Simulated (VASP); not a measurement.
# Rb3HS (Pm-3m) in VASP: single point with PBEsol

Aim: the single point of Rb3HS with PBEsol.

Program: VASP 6.6.1. These are calculated values, not measurements. Logs are shortened: lines on timing, memory, paths and dates and some standing lists are left out, and cuts for length are marked.

## (1) The cell of the first run

Symmetry: Pm-3m, No. 221, cubic system. Conventional cell: a = 5.292 Å, b = 5.292 Å, c = 5.292 Å, α = 90.00°, β = 90.00°, γ = 90.00°. Within 4.9 Å of S (site symmetry m-3m) lie 12 Rb at 3.74 Å and 8 H at 4.58 Å. H (site symmetry m-3m) has 6 Rb at 2.65 Å within 3.5 Å. Within 3.5 Å of Rb (site symmetry 4/mmm) lie 2 H at 2.65 Å.

## (2) Single point, PBEsol (29.64 Å³/atom)

The input, INCAR:

```
  ALGO = Normal
  EDIFF = 1E-6
  ENCUT = 500
  GGA = PS
  GGA_COMPAT = F
  ISIF = 2
  ISMEAR = 0
  LASPH = T
  LCHARG = F
  LREAL = F
  LWAVE = F
  NBANDS = 25
  NELM = 120
  PREC = Accurate
  SIGMA = 0.02
```

The input, KPOINTS:

```
k-points
0
Gamma
  6 6 6
```

The input, POSCAR:

```
Rb3HS
1.0
    5.2920000000      0.0000000000      0.0000000000
    0.0000000000      5.2920000000      0.0000000000
    0.0000000000      0.0000000000      5.2920000000
S H Rb
1 1 3
Direct
    0.0000000000      0.0000000000      0.0000000000
    0.5000000000      0.5000000000      0.5000000000
    0.5000000000      0.5000000000      0.0000000000
    0.5000000000      0.0000000000      0.5000000000
    0.0000000000      0.5000000000      0.5000000000
```

Potentials or basis: VASP PAW PBE potentials, release 64 (S, H, Rb_sv).

The run is started by

```sh
$ cat potpaw_PBE.64/S/POTCAR potpaw_PBE.64/H/POTCAR potpaw_PBE.64/Rb_sv/POTCAR > POTCAR
$ mpirun -np 1 vasp_std > vasp.out
```

OUTCAR:

```text
EDIFF = 1E-6
   ENCUT = 500
   GGA = PS
   ISIF = 2
   ISMEAR = 0
   LASPH = T
   LREAL = F
   NELM = 120
   PREC = Accurate

 ion  position               nearest neighbor table
   1  0.000  0.000  0.000-   3 3.74   4 3.74   5 3.74   4 3.74   5 3.74   3 3.74   5 3.74   5 3.74
                             3 3.74   4 3.74   4 3.74   3 3.74
   2  0.500  0.500  0.500-   3 2.65   4 2.65   5 2.65   3 2.65   4 2.65   5 2.65
   3  0.500  0.500  0.000-   2 2.65   2 2.65   4 3.74   5 3.74   1 3.74   4 3.74   5 3.74   1 3.74
                             4 3.74   4 3.74   1 3.74   5 3.74   5 3.74   1 3.74
   4  0.500  0.000  0.500-   2 2.65   2 2.65   3 3.74   5 3.74   1 3.74   3 3.74   1 3.74   3 3.74
                             5 3.74   3 3.74   1 3.74   5 3.74   1 3.74   5 3.74
   5  0.000  0.500  0.500-   2 2.65   2 2.65   3 3.74   4 3.74   1 3.74   3 3.74   1 3.74   4 3.74
                             1 3.74   1 3.74   3 3.74   4 3.74   3 3.74   4 3.74

  LATTYP: Found a simple cubic cell.
 ALAT       =     5.2920000000

  Lattice vectors:

 A1 = (   5.2920000000,   0.0000000000,   0.0000000000)
 A2 = (   0.0000000000,   5.2920000000,   0.0000000000)
 A3 = (   0.0000000000,   0.0000000000,   5.2920000000)

Analysis of symmetry for initial positions (statically):
=====================================================================
 Subroutine PRICEL returns:
 Original cell was already a primitive cell.

 Routine SETGRP: Setting up the symmetry group for a
 simple cubic supercell.

 Subroutine GETGRP returns: Found 48 space group operations
 (whereof 48 operations were pure point group operations)
 out of a pool of 48 trial point group operations.

The static configuration has the point symmetry O_h .

Analysis of symmetry for dynamics (positions and initial velocities):
=====================================================================
 Subroutine PRICEL returns:
 Original cell was already a primitive cell.

 Routine SETGRP: Setting up the symmetry group for a
 simple cubic supercell.

 Subroutine GETGRP returns: Found 48 space group operations
 (whereof 48 operations were pure point group operations)
 out of a pool of 48 trial point group operations.

The dynamic configuration has the point symmetry O_h .

 Subroutine INISYM returns: Found 48 space group operations
 (whereof 48 operations are pure point group operations),
 and found     1 'primitive' translations

----------------------------------------------------------------------------------------

                                     Primitive cell

  volume of cell :     148.2039

  direct lattice vectors                    reciprocal lattice vectors
     5.292000000  0.000000000  0.000000000     0.188964475  0.000000000  0.000000000
     0.000000000  5.292000000  0.000000000     0.000000000  0.188964475  0.000000000
     0.000000000  0.000000000  5.292000000     0.000000000  0.000000000  0.188964475

  length of vectors
     5.292000000  5.292000000  5.292000000     0.188964475  0.188964475  0.188964475

  position of ions in fractional coordinates (direct lattice)
     0.000000000  0.000000000  0.000000000
     0.500000000  0.500000000  0.500000000
     0.500000000  0.500000000  0.000000000
     0.500000000  0.000000000  0.500000000
     0.000000000  0.500000000  0.500000000

  ion indices of the primitive-cell ions
   primitive index   ion index
                 1           1
                 2           2
                 3           3
                 4           4
                 5           5

----------------------------------------------------------------------------------------

 KPOINTS: k-points

Automatic generation of k-mesh.
 Grid dimensions read from file:
 generate k-points for:    6    6    6

 Generating k-lattice:

  Cartesian coordinates                     Fractional coordinates (reciprocal lattice)
     0.031494079  0.000000000  0.000000000     0.166666667  0.000000000  0.000000000
     0.000000000  0.031494079  0.000000000     0.000000000  0.166666667  0.000000000
     0.000000000  0.000000000  0.031494079     0.000000000  0.000000000  0.166666667

  Length of vectors
     0.031494079  0.031494079  0.031494079

  Shift w.r.t. Gamma in fractional coordinates (k-lattice)
     0.000000000  0.000000000  0.000000000

 Subroutine IBZKPT returns following result:
 ===========================================

 Found     20 irreducible k-points:

 Following reciprocal coordinates:
            Coordinates               Weight
  0.000000  0.000000  0.000000      1.000000
  0.166667  0.000000  0.000000      6.000000
  0.333333  0.000000  0.000000      6.000000
  0.500000  0.000000  0.000000      3.000000
  0.166667  0.166667  0.000000     12.000000
  0.333333  0.166667  0.000000     24.000000
[... 12 lines left out ...]
  0.500000  0.500000  0.333333      6.000000
  0.500000  0.500000  0.500000      1.000000
   k-points           NKPTS =     20   k-points in BZ     NKDIM =     20   number of bands    NBANDS=     25
   number of dos      NEDOS =    301   number of ions     NIONS =      5
   total plane-waves  NPLWV =  64000
   dimension x,y,z NGX =    40 NGY =   40 NGZ =   40
   dimension x,y,z NGXF=    80 NGYF=   80 NGZF=   80
   ions per type =               1   1   3
   NGX,Y,Z   is equivalent  to a cutoff of  12.57, 12.57, 12.57 a.u.
   NGXF,Y,Z  is equivalent  to a cutoff of  25.13, 25.13, 25.13 a.u.
 SYSTEM =  unknown system
   PREC   = accura    normal or accurate (medium, high low for compatibility)
   ISTART =      0    job   : 0-new  1-cont  2-samecut
   ICHARG =      2    charge: 1-file 2-atom 10-const
   ISPIN  =      1    spin polarized calculation?
   LNONCOLLINEAR =      F non collinear calculations
   LSORBIT =      F    spin-orbit coupling
   LASPH  =      T    aspherical Exc in radial PAW
   ENCUT  =  500.0 eV  36.75 Ry    6.06 a.u.   9.65  9.65  9.65*2*pi/ulx,y,z
   NELM   =    120;   NELMIN=  2; NELMDL= -5     # of ELM steps
   EDIFF  = 0.1E-05   stopping-criterion for ELM
   LREAL  =      F    real-space projection
   EDIFFG = 0.1E-04   stopping-criterion for IOM
   NSW    =      0    number of steps for IOM
   IBRION =     -1    ionic relax: 0-MD 1-quasi-New 2-CG
   NFREE  =      0    steps in history (QN), initial steepest desc. (CG)
   ISIF   =      2    stress and relaxation
   ISYM   =      2    0-nonsym 1-usesym 2-fastsym
   POTIM  = 0.5000    time-step for ionic-motion
   TEBEG  =    0.0;   TEEND  =   0.0 temperature during run
   PSTRESS=    0.0 pullay stress
   NELECT =      34.0000    total number of electrons
   NUPDOWN=      -1.0000    fix difference up-down
   EMIN   =  10.00;   EMAX   =-10.00  energy-range for DOS
   EFERMI =   0.00;   METHOD = LEGACY
   ISMEAR =     0;   SIGMA  =   0.02  broadening in eV -4-tet -1-fermi 0-gaus
   EFERMI_NEDOS =   21; number of points for ismear=-14 and -15
   IALGO  =     38    algorithm
   IMIX   =      4    mixing-type and parameters
     AMIX     =   0.40;   BMIX     =  1.00
     AMIX_MAG =   1.60;   BMIX_MAG =  1.00
  volume/ion in A,a.u.               =      29.64       200.03
  Fermi-wavevector in a.u.,A,eV,Ry     =   1.002185  1.893855 13.665353  1.004375
  Thomas-Fermi vector in A             =   2.134656
   LORBIT       =      0    0 simple, 1 ext, 2 COOP (PROOUT), +10 PAW based schemes
   GGA     = PS    functional components
   LHFCALC =     F    Hartree Fock is set to
   AEXX    =    0.0000 exact exchange contribution
   IVDW    =     0    specifies the selected vdW correction
   LEPSILON=     F    determine dielectric tensor
   LRPA    =     F    only Hartree local field effects (RPA)
 non-spin polarized calculation
 Gauss-broadening in eV      SIGMA  =   0.02
  energy-cutoff  :      500.00
  volume of cell :      148.20
 maximum number of plane-waves:      3840
 NGX is ok and might be reduce to    40
   NGX = 19   NGY = 19   NGZ = 19

 number of electron      34.0000004 magnetization

 Free energy of the ion-electron system (eV)
  ---------------------------------------------------
  ext. energy  EPLUGINS =         0.00000000
  ---------------------------------------------------
  free energy    TOTEN  =       -13.67523356 eV

  energy without entropy =      -13.67523356  energy(sigma->0) =      -13.67523356

 E-fermi :   0.4829     XC(G=0):  -8.0665

 val. band max:        0.3579336078   @ k =   0.0000   0.0000   0.0000
 cond. band min:       2.8388200128   @ k =   0.0000   0.0000   0.0000
 fundamental gap:      2.4808864050
 Fermi energy:         0.4829338659

 k-point     1 :       0.0000    0.0000    0.0000
  band No.  band energies     occupation
      1     -26.3199      2.00000
      2     -26.1453      2.00000
      3     -26.1453      2.00000
      4     -10.8307      2.00000
      5     -10.8307      2.00000
      6     -10.8307      2.00000
[... 17 lines left out ...]
     24       8.0611      0.00000
     25       8.0611      0.00000

 k-point     2 :       0.1667    0.0000    0.0000
  band No.  band energies     occupation
      1     -26.3096      2.00000
      2     -26.1556      2.00000
      3     -26.1452      2.00000
      4     -10.8062      2.00000
      5     -10.7985      2.00000
      6     -10.7985      2.00000
[... 17 lines left out ...]
     24       7.6717      0.00000
     25       7.8725      0.00000

 k-point     3 :       0.3333    0.0000    0.0000
  band No.  band energies     occupation
      1     -26.2830      2.00000
      2     -26.1820      2.00000
      3     -26.1448      2.00000
      4     -10.7236      2.00000
      5     -10.7196      2.00000
      6     -10.7196      2.00000
[... 440 lines left out ...]
 k-point    19 :       0.5000    0.5000    0.3333
  band No.  band energies     occupation
      1     -26.2017      2.00000
      2     -26.2015      2.00000
      3     -26.2015      2.00000
      4     -11.2465      2.00000
      5     -10.7831      2.00000
      6     -10.7036      2.00000
[... 17 lines left out ...]
     24       7.2020      0.00000
     25       7.3036      0.00000

 k-point    20 :       0.5000    0.5000    0.5000
  band No.  band energies     occupation
      1     -26.2012      2.00000
      2     -26.2012      2.00000
      3     -26.2012      2.00000
      4     -11.3184      2.00000
      5     -10.7560      2.00000
      6     -10.7560      2.00000
[... 17 lines left out ...]
     24       6.9824      0.00000
     25       7.2520      0.00000

------------------------ aborting loop because EDIFF is reached ----------------------------------------

  FORCE on cell =-STRESS in cart. coord.  units (eV):
  Direction    XX          YY          ZZ          XY          YZ          ZX
  --------------------------------------------------------------------------------------
  -------------------------------------------------------------------------------------
  Total       -0.2384744     -0.2384744     -0.2384744      0.0000000      0.0000000     -0.0000000
  in kB       -2.5780594     -2.5780594     -2.5780594      0.0000000      0.0000000     -0.0000000
  external PRESSURE =      -2.5780594 kB  Pullay stress =       0.0000000 kB

 VOLUME and BASIS-vectors are now :
 -----------------------------------------------------------------------------
  energy-cutoff  :      500.00
  volume of cell :      148.20
      direct lattice vectors                 reciprocal lattice vectors
     5.292000000  0.000000000  0.000000000     0.188964475  0.000000000  0.000000000
     0.000000000  5.292000000  0.000000000     0.000000000  0.188964475  0.000000000
     0.000000000  0.000000000  5.292000000     0.000000000  0.000000000  0.188964475

 POSITION                                       TOTAL-FORCE (eV/Angst)
 -----------------------------------------------------------------------------------
      0.00000      0.00000      0.00000         0.000000      0.000000      0.000000
      2.64600      2.64600      2.64600         0.000000      0.000000      0.000000
      2.64600      2.64600      0.00000         0.000000      0.000000      0.000000
      2.64600      0.00000      2.64600         0.000000      0.000000      0.000000
      0.00000      2.64600      2.64600         0.000000      0.000000      0.000000
 -----------------------------------------------------------------------------------
    total drift:                                0.000000     -0.000000     -0.000000

  FREE ENERGIE OF THE ION-ELECTRON SYSTEM (eV)
  ---------------------------------------------------
  free  energy   TOTEN  =       -13.6752335568 eV

  energy  without entropy=      -13.6752335568  energy(sigma->0) =      -13.67523356
```

Wall time 42 s (1 thread of Intel Xeon (Emerald Rapids), shared host); peak memory 0.26 GiB.

Results:

```
Free energy            : -13.6752 eV
Pressure               : -0.3 GPa
Band gap on the k mesh : 2.48 eV
```

Caveat: the PAW data sets were made with another functional, which shifts forces and pressure a little. A k mesh can miss the band edges.
